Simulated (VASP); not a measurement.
# Pd: single point with PBEsol

Crystal: Pd.

```xyz
4
Lattice="1.3595 2.3547 0.0000 0.0000 0.0000 4.5665 4.0785 -2.3547 0.0000" Properties=species:S:1:pos:R:3 pbc="T T T"
Pd    4.0785   -0.7849    1.1416
Pd    1.3595   -0.7849    1.1416
Pd    1.3595    0.7849    3.4249
Pd    4.0785    0.7849    3.4249
```

This isn't the form of Pd at room conditions, which is fcc.

```json
{
  "Program": "VASP 6.6.1",
  "Task": "single point",
  "Functional": "PBEsol",
  "Potentials or basis": "VASP PAW PBE potentials, release 64 (Pd)",
  "Cutoff": "500 eV",
  "k mesh": "16 × 10 × 10",
  "Occupations": "gaussian, width 0.1 eV",
  "Spin": "no spin polarisation"
}
```

| Item | Value |
| --- | --- |
| Pressure | -0.3 GPa |
| Band gap on the k mesh | zero (bands 20 and 21 overlap by 0.69 eV) |

Forces on the atoms (eV/Å):
```
Pd  -0.002  0.001  0.000
Pd  -0.002  0.001  0.000
Pd   0.002 -0.001  0.000
Pd   0.002 -0.001  0.000
```

Stress tensor (GPa, compression positive):
```
-0.23 -0.01  0.00
-0.01 -0.23  0.00
 0.00  0.00 -0.40
```

Levels at points of the mesh, in eV from the Fermi level:
| k point | band 16 | band 17 | band 18 | band 19 | band 20 | band 21 | band 22 | band 23 | band 24 | band 25 |
| --- | --- | --- | --- | --- | --- | --- | --- | --- | --- | --- |
| (0.00, 0.00, 0.00) | -1.66 | -0.23 | -0.23 | 0.02 | 0.04 | 0.23 | 0.66 | 2.60 | 4.59 | 6.91 |
| (0.50, 0.00, 0.00) | -1.23 | -0.30 | -0.30 | -0.03 | -0.03 | 2.38 | 2.38 | 8.45 | 8.45 | 9.29 |
| (0.00, 0.50, 0.00) | -0.71 | -0.71 | -0.71 | -0.50 | -0.50 | 0.16 | 0.16 | 2.58 | 2.58 | 8.33 |
| (0.50, 0.50, 0.00) | -1.90 | 0.03 | 0.03 | 0.03 | 0.03 | 3.66 | 3.66 | 3.66 | 3.66 | 11.35 |
| (0.00, 0.00, 0.50) | -1.66 | -1.53 | -1.53 | -1.28 | -1.28 | -0.04 | -0.04 | 5.43 | 5.43 | 7.07 |
| (0.50, 0.00, 0.50) | 0.02 | 0.04 | 0.04 | 0.23 | 0.23 | 2.60 | 2.60 | 4.59 | 4.59 | 9.66 |
| (0.00, 0.50, 0.50) | -1.87 | -0.75 | -0.75 | -0.75 | -0.75 | 0.24 | 0.24 | 0.24 | 0.24 | 14.52 |
| (0.50, 0.50, 0.50) | -0.50 | 0.16 | 0.16 | 0.16 | 0.16 | 2.58 | 2.58 | 2.58 | 2.58 | 8.33 |

Run time: 6.8 min on 1 thread of Oxide Virtual Turin-like Processor, with other jobs on the host, peak memory 0.42 GiB.

Caveat: the PAW data sets were made with another functional, which shifts forces and pressure a little.
